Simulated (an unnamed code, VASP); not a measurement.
**CsPtS in VASP and in the unnamed code**

File INCAR:

```
PREC = Accurate ; ENCUT = 600
EDIFF = 1E-6 ; ISMEAR = 0
SIGMA = 0.1 ; LREAL = F
LASPH = T ; NELM = 150
ALGO = Normal ; ISIF = 3
LWAVE = F ; LCHARG = F
ISPIN = 2 ; MAGMOM = 0 1 0
LORBIT = 11 ; LMAXMIX = 4
GGA = PE ; IBRION = 2
NSW = 90 ; EDIFFG = -0.04
```

Contents of KPOINTS:

```
Automatic mesh
0
Gamma
  6 6 4
```

The input POSCAR:

```
CsPtS
1.0
    4.7226359300      0.0000000000      0.0000000000
   -2.3613179600      4.0899226900      0.0000000000
    0.0000000000      0.0000000000      5.1552094300
Cs Pt S
1 1 1
Direct
    0.0000000000      0.0000000000      0.0000000000
    0.6666666700      0.3333333300      0.5000000000
    0.3333333300      0.6666666700      0.5000000000
```

Input for the unnamed code:

```yaml
crystal:
  lattice:
    - [4.72263593, 0.0, 0.0]
    - [-2.36131796, 4.08992269, 0.0]
    - [0.0, 0.0, 5.15520943]
  atoms:
    - { symbol: Cs, position: [0.0, 0.0, 0.0] }
    - { symbol: Pt, position: [0.66666667, 0.33333333, 0.5], spin: 1.0 }
    - { symbol: S, position: [0.33333333, 0.66666667, 0.5] }
basis:
  ecutwfc: 420
kpoints:
  mp_grid: { grid: [6, 6, 4] }
hamiltonian:
  xc: pbe
scf:
  occupations: { method: gaussian, width: 0.1 }
  lower_state_search: "off"
output:
  forces: true
  stress: true
  eigenvalues: true
  populations: true
magnetization:
  spin_polarized: true
relax:
  adjacent_minimum: "off"
  f_tol: 0.04
  max_steps: 70
  cell: { stress_tol: 0.4 }
```

Change from the starting cell: species swapped into the BaSbPt type (P-6m2, No. 187).

Alike in both runs: task relaxation of cell and atoms; functional PBE; k mesh 6 × 6 × 4; occupations gaussian, width 0.1 eV; collinear spin.

|  | VASP | unnamed code |
| --- | --- | --- |
| version | VASP 6.6.1 | unnamed code |
| potentials or method | VASP PAW PBE potentials, release 64 (Cs_sv, Pt, S), cutoff 600 eV | scalar-relativistic, plane waves, PAW |
| valence electrons in the cell | 25 | 33 |

|  | VASP | unnamed code | unnamed code less VASP |
| --- | --- | --- | --- |
| gap on the k mesh at the Fermi level, each at its own relaxed structure (eV) | none | none | - |
| net moment per atom (μB) | 0.00 | 0.00 | 0.000 |
| relaxed volume (Å³/atom) | 27.49 | 27.47 | -0.022 |
| relaxed cell length with the largest relative difference (Å) | 5.720 | 5.716 | -0.0035 |

A gap of «none» marks a metal or a gap that the smearing closes. VASP's potentials hold 25 valence electrons a cell and the unnamed code's 33, so a difference there can come from the potentials and not from the codes. The unnamed code's warnings: seeded moment not kept.

Neither program's run includes spin-orbit coupling. Noted on VASP's run: the volume moved by over 15 %.

Run times:

- unnamed code: 78 s of wall time on 1 thread of an Intel Xeon 6975P-C (Granite Rapids), started by `dft run input.yaml --threads 1 --pin off --max-ram 2560MiB --backend cpu --events-out ev --progress --plain --runs-dir out`.

Each time is that of a single run on a shared host, so it is rough. The unnamed code's time covers its whole relaxation, of 7 steps. The unnamed code was a development build. These times show the scale of the cost.
